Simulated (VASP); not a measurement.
Crystal: P.

```
P
1.0
     2.77561    0.00000    0.00000
    -1.38781    2.40375    0.00000
     0.00000    0.00000    4.49649
P
2
Direct
  0.33333 0.66667 0.25000
  0.66667 0.33333 0.75000
```

This isn't the form of P at room conditions, which is orthorhombic.

| Quantity | Value |
| --- | --- |
| Program | VASP 6.6.1 |
| Task | relaxation of cell and atoms |
| Functional | PBE |
| Potentials or basis | VASP PAW PBE potentials, release 64 (P) |
| Cutoff | 600 eV |
| k mesh | 17 × 17 × 10 |
| Occupations | fermi-dirac, width 0.05 eV |
| Spin | no spin polarisation |

At the start: pressure -2.8 GPa; volume 15.00 Å³/atom.

Question: Where does the relaxation end?

Answer: Over 8 steps the energy falls by 9.4 meV/atom and the volume is 14.50 Å³/atom (-3.3 %); space group P6_3/mmc (No. 194, to 0.1 Å) before and after.

Step by step:
| step | energy change (eV) | largest force (eV/Å) | pressure (GPa) | volume (Å³) |
| --- | --- | --- | --- | --- |
| 1 | 0.0000 | 0.0000 | -2.80 | 30.00 |
| 2 | -0.0111 | 0.0000 | 0.40 | 28.87 |
| 3 | -0.0111 | 0.0000 | 0.42 | 28.87 |
| 4 | -0.0151 | 0.0000 | 0.53 | 28.82 |
| 5 | -0.0152 | 0.0000 | 1.22 | 28.65 |
| 6 | -0.0182 | 0.0000 | 0.82 | 28.74 |
| 7 | -0.0187 | 0.0000 | -0.43 | 29.13 |
| 8 | -0.0189 | 0.0000 | -0.02 | 29.00 |

Final structure:
```cif
data_structure
_symmetry_space_group_name_H-M 'P 1'
_symmetry_Int_Tables_number 1
_cell_length_a 2.7046
_cell_length_b 2.7046
_cell_length_c 4.5776
_cell_angle_alpha 90.000
_cell_angle_beta 90.000
_cell_angle_gamma 120.000
_cell_volume 29.00
loop_
_atom_site_label
_atom_site_type_symbol
_atom_site_fract_x
_atom_site_fract_y
_atom_site_fract_z
_atom_site_occupancy
P1 P 0.33333 0.66667 0.25000 1
P2 P 0.66667 0.33333 0.75000 1
```

Cost: the PBE cell relaxation behind this (2 atoms in its input) took 2 min of wall time on one MPI rank of Intel Xeon Platinum 8259CL (Skylake/Cascade Lake). Launch command: `mpirun -np 1 vasp_std > vasp.out`. The host was shared, so the time is rough.
